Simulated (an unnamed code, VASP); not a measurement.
## In2GeS2 in VASP and in the unnamed code

```xyz
5
Lattice="-2.7300 2.7300 4.8173 2.7300 -2.7300 4.8173 2.7300 2.7300 -4.8173" Properties=species:S:1:pos:R:3 pbc="T T T"
In    0.0000    0.0000    7.7053
In    0.0000    0.0000    1.9293
Ge    0.0000    0.0000    4.8173
S     0.0000    2.7300    2.4086
S     2.7300    0.0000    2.4086
```

Alike in both runs: task relaxation of cell and atoms; functional PBE; k mesh 4 × 4 × 4; occupations gaussian, width 0.1 eV; no spin polarisation.

```csv
,VASP,unnamed code
version,VASP 6.6.1,unnamed code
potentials or method,"VASP PAW PBE potentials, release 64 (In_d, Ge_d, S)","scalar-relativistic, plane waves, PAW"
plane-wave cutoff (eV),600,420
valence electrons in the cell,52,52
```

The unnamed code gave:

```
gap on the k mesh at the Fermi level, each at its own relaxed structure (eV)  : none
relaxed volume (Å³/atom)                                                      : 23.98
relaxed length of the cell vector where the two differ most in proportion (Å) : 5.727
```

**Question.** Which values does VASP return?

**Answer.** gap on the k mesh at the Fermi level, each at its own relaxed structure (eV): none; relaxed volume (Å³/atom): 23.92; relaxed length of the cell vector where the two differ most in proportion (Å): 5.721.

A gap of «none» marks a metal or a gap that the smearing closes.

The k mesh is coarse, so the values compare programs but aren't converged. Noted on VASP's run: the volume moved by over 15 %.

Time and hardware:

- unnamed code: 19 s of wall time on 1 thread of an Intel Xeon 6975P-C (Granite Rapids), started by `dft run input.yaml --threads 1 --pin off --max-ram 2560MiB --backend cpu --events-out ev --progress --plain --runs-dir out`.

Each run was timed once on a shared host, so it is rough. The unnamed code's time covers its whole relaxation, of 9 steps. The unnamed code was a development build. These times show the scale of the cost.
